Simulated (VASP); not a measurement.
# Tc12H (a cell with a defect) in VASP: further runs

Tc12H (a cell with a defect) is run at these levels: PBE; tasks: single point.

Everything below comes from runs of VASP 6.6.1. Logs are shortened: lines on timing, memory, paths and dates and some standing lists are left out, and cuts for length are marked.

## Step 1: The cell of the first run

The cell holds a defect, 13 atoms: a = 5.480 Å, b = 8.220 Å, c = 4.395 Å, α = 90.00°, β = 90.00°, γ = 120.00°.

## Step 2: Single point, PBE

INCAR

```
SYSTEM = Tc12H
PREC = Accurate ; ENCUT = 520
EDIFF = 1E-7 ; ISMEAR = 0
SIGMA = 0.1 ; LREAL = .False.
LASPH = .True. ; NELM = 80
ALGO = Normal ; ISIF = 2
LWAVE = .False. ; LCHARG = .True.
GGA = PE ; LELF = .True.
LVHAR = .True. ; NBANDS = 90
```

KPOINTS

```
regular mesh
0
Gamma
  4 3 4
  0 0 0
```

POSCAR

```
Tc12H
1.0
    5.4800000000      0.0000000000      0.0000000000
   -4.1100000000      7.1187290000      0.0000000000
    0.0000000000      0.0000000000      4.3949600000
Tc H
12 1
Direct
    0.0000254626     -0.0002414757     -0.0104273987
    0.1679081186      0.2231548637      0.5047126709
    0.0030310317      0.3324150983     -0.0108551614
    0.1783274846      0.5592994199      0.5112483390
    0.0021527203      0.6693427998     -0.0077871016
    0.1638763201      0.8869801056      0.5017975135
    0.4997848809     -0.0011656575     -0.0079349983
    0.6594909548      0.2128784506      0.5105787083
    0.4952147831      0.3319837010     -0.0100785900
    0.6608179341      0.5586068805      0.5127957934
    0.5018101902      0.6680060443     -0.0049752444
    0.6710665720      0.8909147967      0.5020072993
    0.8323962993      0.4418607591      0.3333600306
```

Potentials or basis: VASP PAW PBE potentials, release 64 (Tc_pv, H).

Command:

```
$ cat potpaw_PBE.64/Tc_pv/POTCAR potpaw_PBE.64/H/POTCAR > POTCAR
$ mpirun -np 1 vasp_std > vasp.out
```

OUTCAR:

```text
SYSTEM = Tc12H
   PREC = Accurate
   ENCUT = 520
   EDIFF = 1E-7
   ISMEAR = 0
   LREAL = .False.
   LASPH = .True.
   NELM = 80
   ISIF = 2
   GGA = PE

 ion  position               nearest neighbor table
   1  0.000  1.000  0.990-  12 2.65   2 2.66   6 2.66   5 2.72   9 2.72   3 2.73  11 2.73   7 2.74
                            12 2.74   7 2.74   6 2.75   2 2.77
   2  0.168  0.223  0.505-   9 2.64   3 2.64   1 2.66  12 2.73  10 2.73   4 2.74   8 2.74   9 2.74
                             8 2.74   3 2.75   6 2.75   1 2.77
   3  0.003  0.332  0.989-   2 2.64   4 2.65   8 2.66   9 2.70   1 2.73  11 2.75   7 2.75   2 2.75
                             5 2.77   9 2.78   4 2.81   8 2.81
   4  0.178  0.559  0.511-  13 1.82  11 2.62  10 2.65   3 2.65   5 2.66  12 2.71   6 2.73   2 2.74
                            11 2.74   5 2.80   3 2.81  10 2.83   8 2.85
   5  0.002  0.669  0.992-   6 2.65  10 2.66   4 2.66   7 2.72   1 2.72   6 2.72  11 2.74  11 2.74
                             3 2.77   9 2.78   4 2.80  10 2.80
   6  0.164  0.887  0.502-   5 2.65   1 2.66   7 2.68   8 2.70  12 2.72   5 2.72  10 2.73   4 2.73
                             7 2.75   1 2.75   2 2.75  12 2.76
   7  0.500  0.999  0.992-   8 2.61  12 2.67   6 2.68   5 2.72  11 2.73   1 2.74   8 2.74   1 2.74
                            12 2.74   6 2.75   3 2.75   9 2.75
   8  0.659  0.213  0.511-  13 1.81   7 2.61   3 2.66   9 2.66  12 2.68   6 2.70   2 2.74   7 2.74
                             2 2.74   9 2.81   3 2.81  10 2.84   4 2.85
   9  0.495  0.332  0.990-   2 2.64  10 2.65   8 2.66   3 2.70   1 2.72  11 2.74   2 2.74   7 2.75
                             5 2.78   3 2.78  10 2.81   8 2.81
  10  0.661  0.559  0.513-  13 1.82  11 2.62   9 2.65   4 2.65   5 2.66  12 2.70   6 2.73   2 2.73
                            11 2.74   5 2.80   9 2.81   4 2.83   8 2.84
  11  0.502  0.668  0.995-  10 2.62   4 2.62  12 2.69   7 2.73   1 2.73  12 2.74   5 2.74   4 2.74
                             5 2.74  10 2.74   9 2.74   3 2.75
  12  0.671  0.891  0.502-   1 2.65   7 2.67   8 2.68  11 2.69  10 2.70   4 2.71   6 2.72   2 2.73
                            11 2.74   1 2.74   7 2.74   6 2.76
  13  0.832  0.442  0.333-   8 1.81   4 1.82  10 1.82

  LATTYP: Found a simple monoclinic cell.
 ALAT       =     5.4800000000
 B/A-ratio  =     0.8020000000
 C/A-ratio  =     1.3228756879
 COS(beta)  =    -0.1889822319

  Lattice vectors:

 A1 = (   5.4800000000,   0.0000000000,   0.0000000000)
 A2 = (   0.0000000000,   0.0000000000,   4.3949600000)
 A3 = (  -1.3700000000,  -7.1187290000,   0.0000000000)

Analysis of symmetry for initial positions (statically):
=====================================================================
 Subroutine PRICEL returns:
 Original cell was already a primitive cell.

 Routine SETGRP: Setting up the symmetry group for a
 simple monoclinic supercell.

 Subroutine GETGRP returns: Found  1 space group operations
 (whereof  1 operations were pure point group operations)
 out of a pool of  4 trial point group operations.

The static configuration has the point symmetry C_1 .

Analysis of symmetry for dynamics (positions and initial velocities):
=====================================================================
 Subroutine PRICEL returns:
 Original cell was already a primitive cell.

 Routine SETGRP: Setting up the symmetry group for a
 simple monoclinic supercell.

 Subroutine GETGRP returns: Found  1 space group operations
 (whereof  1 operations were pure point group operations)
 out of a pool of  4 trial point group operations.

The dynamic configuration has the point symmetry C_1 .

 Subroutine INISYM returns: Found  1 space group operations
 (whereof  1 operations are pure point group operations),
 and found     1 'primitive' translations

----------------------------------------------------------------------------------------

                                     Primitive cell

  volume of cell :     171.4502

  direct lattice vectors                    reciprocal lattice vectors
     5.480000000  0.000000000  0.000000000     0.182481752  0.105355886  0.000000000
    -4.110000000  7.118729000  0.000000000     0.000000000  0.140474514  0.000000000
     0.000000000  0.000000000  4.394960000     0.000000000  0.000000000  0.227533356

  length of vectors
     5.480000000  8.220000157  4.394960000     0.210711776  0.140474514  0.227533356

  position of ions in fractional coordinates (direct lattice)
     0.000025463  0.999758524  0.989572601
     0.167908119  0.223154864  0.504712671
     0.003031032  0.332415098  0.989144839
[... 39 lines left out ...]
     0.000000000  0.046824838  0.000000000     0.000000000  0.333333333  0.000000000
     0.000000000  0.000000000  0.056883339     0.000000000  0.000000000  0.250000000

  Length of vectors
     0.052677944  0.046824838  0.056883339

  Shift w.r.t. Gamma in fractional coordinates (k-lattice)
     0.000000000  0.000000000  0.000000000

 Subroutine IBZKPT returns following result:
 ===========================================

 Found     26 irreducible k-points:

 Following reciprocal coordinates:
            Coordinates               Weight
  0.000000  0.000000  0.000000      1.000000
  0.250000  0.000000  0.000000      2.000000
  0.500000  0.000000  0.000000      1.000000
  0.000000  0.333333  0.000000      2.000000
  0.250000  0.333333  0.000000      2.000000
  0.500000  0.333333  0.000000      2.000000
[... 16 lines left out ...]
  0.000000  0.333333  0.500000      2.000000
  0.250000  0.333333  0.500000      2.000000
 [... further k-points ...]
   k-points           NKPTS =     26   k-points in BZ     NKDIM =     26   number of bands    NBANDS=     90
   number of dos      NEDOS =    301   number of ions     NIONS =     13
   total plane-waves  NPLWV =  96768
   dimension x,y,z NGX =    42 NGY =   64 NGZ =   36
   dimension x,y,z NGXF=    84 NGYF=  128 NGZF=   72
   ions per type =              12   1
   NGX,Y,Z   is equivalent  to a cutoff of  12.74, 12.94, 13.62 a.u.
   NGXF,Y,Z  is equivalent  to a cutoff of  25.48, 25.89, 27.24 a.u.
 SYSTEM =  Tc12H
   PREC   = accura    normal or accurate (medium, high low for compatibility)
   ISTART =      0    job   : 0-new  1-cont  2-samecut
   ICHARG =      2    charge: 1-file 2-atom 10-const
   ISPIN  =      1    spin polarized calculation?
   LNONCOLLINEAR =      F non collinear calculations
   LSORBIT =      F    spin-orbit coupling
   LASPH  =      T    aspherical Exc in radial PAW
   ENCUT  =  520.0 eV  38.22 Ry    6.18 a.u.  10.19 15.28  8.17*2*pi/ulx,y,z
   NELM   =     80;   NELMIN=  2; NELMDL= -5     # of ELM steps
   EDIFF  = 0.1E-06   stopping-criterion for ELM
   LREAL  =      F    real-space projection
   EDIFFG = 0.1E-05   stopping-criterion for IOM
   NSW    =      0    number of steps for IOM
   IBRION =     -1    ionic relax: 0-MD 1-quasi-New 2-CG
   NFREE  =      0    steps in history (QN), initial steepest desc. (CG)
   ISIF   =      2    stress and relaxation
   ISYM   =      2    0-nonsym 1-usesym 2-fastsym
   POTIM  = 0.5000    time-step for ionic-motion
   TEBEG  =    0.0;   TEEND  =   0.0 temperature during run
   PSTRESS=    0.0 pullay stress
   NELECT =     157.0000    total number of electrons
   NUPDOWN=      -1.0000    fix difference up-down
   EMIN   =  10.00;   EMAX   =-10.00  energy-range for DOS
   EFERMI =   0.00;   METHOD = LEGACY
   ISMEAR =     0;   SIGMA  =   0.10  broadening in eV -4-tet -1-fermi 0-gaus
   EFERMI_NEDOS =   21; number of points for ismear=-14 and -15
   IALGO  =     38    algorithm
   IMIX   =      4    mixing-type and parameters
     AMIX     =   0.40;   BMIX     =  1.00
     AMIX_MAG =   1.60;   BMIX_MAG =  1.00
  volume/ion in A,a.u.               =      13.19        89.00
  Fermi-wavevector in a.u.,A,eV,Ry     =   1.589750  3.004191 34.386057  2.527304
  Thomas-Fermi vector in A             =   2.688551
   LORBIT       =      0    0 simple, 1 ext, 2 COOP (PROOUT), +10 PAW based schemes
   GGA     = PE    functional components
   LHFCALC =     F    Hartree Fock is set to
   AEXX    =    0.0000 exact exchange contribution
   IVDW    =     0    specifies the selected vdW correction
   LEPSILON=     F    determine dielectric tensor
   LRPA    =     F    only Hartree local field effects (RPA)
 non-spin polarized calculation
 Gauss-broadening in eV      SIGMA  =   0.10
  energy-cutoff  :      520.00
  volume of cell :      171.45
 maximum number of plane-waves:      4640
 NGX is ok and might be reduce to    42

 number of electron     157.0000006 magnetization

 Free energy of the ion-electron system (eV)
  ---------------------------------------------------
  ext. energy  EPLUGINS =         0.00000000
  ---------------------------------------------------
  free energy    TOTEN  =      -127.61979251 eV

  energy without entropy =     -127.57073887  energy(sigma->0) =     -127.59526569

 E-fermi :  12.7896     XC(G=0): -13.8544

 val. band max:       12.7836823416   @ k =   0.0000   0.0000   0.5000
 cond. band min:      12.7903224052   @ k =   0.2500   0.3333   0.5000
 fundamental gap:      0.0066400636
 Fermi energy:        12.7896148533

 k-point     1 :       0.0000    0.0000    0.0000
  band No.  band energies     occupation
      1     -26.6790      2.00000
      2     -26.5377      2.00000
      3     -26.4229      2.00000
      4     -26.3965      2.00000
      5     -26.3446      2.00000
      6     -26.3230      2.00000
[... 2221 lines left out ...]
     89      15.1070      0.00000
     90      15.2040      0.00000

 [... further k-points ...]
[... 5 lines left out ...]
  --------------------------------------------------------------------------------------
  -------------------------------------------------------------------------------------
  Total        8.2420411      8.7493430      4.4259953     -0.3842819     -0.4246552      0.0488786
  in kB       77.0206916     81.7613550     41.3602906     -3.5910592     -3.9683423      0.4567633
  external PRESSURE =      66.7141124 kB  Pullay stress =       0.0000000 kB

 VOLUME and BASIS-vectors are now :
 -----------------------------------------------------------------------------
  energy-cutoff  :      520.00
  volume of cell :      171.45
      direct lattice vectors                 reciprocal lattice vectors
     5.480000000  0.000000000  0.000000000     0.182481752  0.105355886  0.000000000
    -4.110000000  7.118729000  0.000000000     0.000000000  0.140474514  0.000000000
     0.000000000  0.000000000  4.394960000     0.000000000  0.000000000  0.227533356

 POSITION                                       TOTAL-FORCE (eV/Angst)
 -----------------------------------------------------------------------------------
     -4.10887      7.11701      4.34913         0.001045     -0.010950      0.010821
      0.00297      1.58858      2.21819         0.001197     -0.023715      0.108465
     -1.34962      2.36637      4.34725         0.014707     -0.006434      0.005799
     -1.32149      3.98150      2.24692        -0.024559     -0.032849      0.125780
     -2.73920      4.76487      4.36074        -0.000630      0.008413      0.008818
     -2.74745      6.31417      2.20538         0.012001      0.035351      0.111670
     -1.36639      7.11043      4.36009         0.003834     -0.000536      0.011955
      2.73908      1.51542      2.24397         0.011002      0.081121      0.112366
      1.34932      2.36330      4.35067        -0.010315     -0.009108      0.006571
      1.32541      3.97657      2.25372         0.033834     -0.031235      0.111727
      0.00442      4.75535      4.37309        -0.008992     -0.014018      0.020791
      0.01579      6.34218      2.20630        -0.023222     -0.016971      0.112174
      2.74548      3.14549      1.46510        -0.009902      0.020929     -0.746936
 -----------------------------------------------------------------------------------
    total drift:                               -0.000287     -0.000143      0.000228

  FREE ENERGIE OF THE ION-ELECTRON SYSTEM (eV)
  ---------------------------------------------------
  free  energy   TOTEN  =      -127.6197925059 eV

  energy  without entropy=     -127.5707388662  energy(sigma->0) =     -127.59526569
```

It took 26 min on 1 thread of Intel Xeon 8259CL, shared host; peak memory 0.46 GiB.

What came out:

```
Free energy            : -127.6198 eV
Pressure               : 6.7 GPa
Largest force          : 0.747 eV/Å
Band gap on the k mesh : zero (an odd number of electrons rules out a gap without spin polarisation)
```

Forces on the atoms (eV/Å):
```
Tc   0.001 -0.011  0.011
Tc   0.001 -0.024  0.108
Tc   0.015 -0.006  0.006
Tc  -0.025 -0.033  0.126
Tc  -0.001  0.008  0.009
Tc   0.012  0.035  0.112
Tc   0.004 -0.001  0.012
Tc   0.011  0.081  0.112
Tc  -0.010 -0.009  0.007
Tc   0.034 -0.031  0.112
Tc  -0.009 -0.014  0.021
Tc  -0.023 -0.017  0.112
H   -0.010  0.021 -0.747
```

## Step 3: Single point, PBE

INCAR

```
ALGO = Normal
EDIFF = 1E-6
ENCUT = 520
GGA = PE
ISIF = 2
ISMEAR = 0
LASPH = T
LCHARG = F
LREAL = F
LWAVE = F
NBANDS = 90
NELM = 80
PREC = Accurate
SIGMA = 0.1
```

KPOINTS

```
k-points
0
Gamma
  4 3 4
```

POSCAR

```
Tc12H
1.0
    5.4800000000      0.0000000000      0.0000000000
   -4.1100000000      7.1187290000      0.0000000000
    0.0000000000      0.0000000000      4.3949600000
Tc H
12 1
Direct
    0.0002662452      0.0006274997      0.0069561498
    0.1685374880      0.2248818574      0.4959034895
    0.0026305396      0.3330966806      0.0066175801
    0.1832063807      0.5621340551      0.4912606713
    0.0019003231      0.6696140561      0.0039825163
    0.1610251267      0.8853101445      0.4990286601
    0.4991604432     -0.0009366841      0.0051882156
    0.6540694281      0.2074130087      0.4910979850
    0.4954986858      0.3326598049      0.0061365746
    0.6586566115      0.5610321730      0.4894483681
    0.5024457669      0.6690048181      0.0032091305
    0.6735195213      0.8924605783      0.4992279793
    0.8312559163      0.4405862339      0.5821559241
```

Potentials or basis: VASP PAW PBE potentials, release 64 (Tc_pv, H).

Command:

```
$ cat potpaw_PBE.64/Tc_pv/POTCAR potpaw_PBE.64/H/POTCAR > POTCAR
$ mpirun -np 1 vasp_std > vasp.out
```

OUTCAR:

```text
EDIFF = 1E-6
   ENCUT = 520
   GGA = PE
   ISIF = 2
   ISMEAR = 0
   LASPH = T
   LREAL = F
   NELM = 80
   PREC = Accurate

 ion  position               nearest neighbor table
   1  0.000  0.001  0.007-  12 2.66   2 2.68   6 2.68  12 2.72   9 2.72   5 2.73   3 2.73  11 2.73
                             6 2.74   7 2.74   7 2.74   2 2.76
   2  0.169  0.225  0.496-   9 2.65   3 2.66   1 2.68  12 2.72  10 2.73   9 2.73   3 2.73   4 2.73
                             8 2.74   8 2.75   1 2.76   6 2.77
[... 2482 lines left out ...]
 VOLUME and BASIS-vectors are now :
 -----------------------------------------------------------------------------
  energy-cutoff  :      520.00
  volume of cell :      171.45
      direct lattice vectors                 reciprocal lattice vectors
     5.480000000  0.000000000  0.000000000     0.182481752  0.105355886  0.000000000
    -4.110000000  7.118729000  0.000000000     0.000000000  0.140474514  0.000000000
     0.000000000  0.000000000  4.394960000     0.000000000  0.000000000  0.227533356

 POSITION                                       TOTAL-FORCE (eV/Angst)
 -----------------------------------------------------------------------------------
     -0.00112      0.00447      0.03057        -0.001974     -0.006039      0.051616
     -0.00068      1.60087      2.17948        -0.001028     -0.012179     -0.165895
     -1.35461      2.37122      0.02908         0.019893     -0.011092      0.040086
     -1.30640      4.00168      2.15907         0.023110      0.002841     -0.219276
     -2.74170      4.76680      0.01750        -0.002783      0.011982      0.016747
     -2.75621      6.30228      2.19321         0.005721      0.025256     -0.132273
     -1.37075      7.11206      0.02280         0.001567      0.004491      0.038573
      2.73183      1.47652      2.15836         0.002985      0.039352     -0.206454
      1.34810      2.36812      0.02697        -0.013489     -0.010355      0.036796
      1.30360      3.99384      2.15111         0.004820     -0.016699     -0.220575
      0.00379      4.76246      0.01410        -0.007542     -0.016185      0.020492
      0.02287      6.35319      2.19409        -0.010539     -0.007666     -0.127173
      2.74447      3.13641      2.55855        -0.020740     -0.003707      0.867338
 -----------------------------------------------------------------------------------
    total drift:                               -0.000222     -0.000172      0.000286

  FREE ENERGIE OF THE ION-ELECTRON SYSTEM (eV)
  ---------------------------------------------------
  free  energy   TOTEN  =      -127.2760675395 eV

  energy  without entropy=     -127.2217781770  energy(sigma->0) =     -127.24892286
```

It took 14 min on 1 thread of AMD EPYC 7R13 (Zen 3), shared host; peak memory 0.41 GiB.

What came out:

| Quantity | Value |
| --- | --- |
| Free energy | -127.2761 eV |
| Pressure | 7.5 GPa |
| Largest force | 0.868 eV/Å |
| Band gap on the k mesh | zero (an odd number of electrons rules out a gap without spin polarisation) |

Forces in eV/Å, atoms in the order of the input:
```
Tc  -0.002 -0.006  0.052
Tc  -0.001 -0.012 -0.166
Tc   0.020 -0.011  0.040
Tc   0.023  0.003 -0.219
Tc  -0.003  0.012  0.017
Tc   0.006  0.025 -0.132
Tc   0.002  0.004  0.039
Tc   0.003  0.039 -0.206
Tc  -0.013 -0.010  0.037
Tc   0.005 -0.017 -0.221
Tc  -0.008 -0.016  0.020
Tc  -0.011 -0.008 -0.127
H   -0.021 -0.004  0.867
```

Stress tensor (GPa, compression positive):
```
 9.45 -0.26 -0.02
-0.26  9.90  0.33
-0.02  0.33  3.30
```
